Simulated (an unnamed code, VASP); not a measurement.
**P: VASP beside the unnamed code**

File INCAR:

```
SYSTEM = P
PREC     = Accurate       ! precision mode
ENCUT    = 500            ! plane-wave cutoff, eV
EDIFF    = 1E-7           ! SCF threshold, eV
ISMEAR   = 0              ! smearing method
SIGMA    = 0.1            ! smearing width, eV
LREAL    = .False.        ! projectors in reciprocal space
LASPH    = .True.         ! aspherical terms in the spheres
NELM     = 120            ! most SCF steps
ALGO     = Normal         ! electronic algorithm
ISIF     = 3              ! what is computed and relaxed
LWAVE    = .False.        ! write WAVECAR
LCHARG   = .False.        ! write CHGCAR
GGA      = PS             ! functional
IBRION   = 2              ! ionic algorithm
NSW      = 100            ! ionic steps
EDIFFG   = -0.005         ! ionic threshold
GGA_COMPAT= .False.      
NELMIN   = 4
```

File KPOINTS:

```
Automatic mesh
0
Gamma
  14 14 10
  0 0 0
```

File POSCAR:

```
P
1.0
    1.6766813321     -5.1027880684      0.0000000000
    1.6766813321      5.1027880684      0.0000000000
    0.0000000000      0.0000000000      4.1150481294
P
4
Direct
    0.1063700611      0.8936299389      0.9300866900
    0.6063700611      0.3936299389      0.5699133100
    0.8936299389      0.1063700611      0.0699133100
    0.3936299389      0.6063700611      0.4300866900
```

Input for the unnamed code:

```yaml
crystal:
  lattice:
    - [1.6766813321, -5.1027880684, 0.0]
    - [1.6766813321, 5.1027880684, 0.0]
    - [0.0, 0.0, 4.1150481294]
  atoms:
    - { symbol: P, position: [0.1063700611, 0.8936299389, 0.93008669] }
    - { symbol: P, position: [0.6063700611, 0.3936299389, 0.56991331] }
    - { symbol: P, position: [0.8936299389, 0.1063700611, 0.06991331] }
    - { symbol: P, position: [0.3936299389, 0.6063700611, 0.43008669] }
basis:
  ecutwfc: 420
kpoints:
  mp_grid: { grid: [14, 14, 10] }
hamiltonian:
  xc: pbesol
scf:
  occupations: { method: gaussian, width: 0.1 }
output:
  forces: true
  stress: true
  eigenvalues: true
relax:
  adjacent_minimum: "off"
  f_tol: 0.005
  max_steps: 80
  cell: { stress_tol: 0.05 }
```

Alike in both runs: task relaxation of cell and atoms; functional PBEsol; k mesh 14 × 14 × 10; occupations gaussian, width 0.1 eV; no spin polarisation.

|  | VASP | unnamed code |
| --- | --- | --- |
| version | VASP 6.6.1 | unnamed code |
| potentials or method | VASP PAW PBE potentials, release 64 (P) | scalar-relativistic, plane waves, PAW |
| plane-wave cutoff (eV) | 500 | 420 |
| valence electrons in the cell | 20 | 20 |

```tsv
	VASP	unnamed code	unnamed code less VASP
gap on the k mesh at the Fermi level, each at its own relaxed structure (eV)	none	none	-
relaxed volume (Å³/atom)	18.00	17.91	-0.085
relaxed length of the cell vector where the two differ most in proportion (Å)	4.217	4.197	-0.0195
```

VASP's potentials were made for PBE, not for PBEsol. A gap of «none» marks a metal or a gap that the smearing closes.
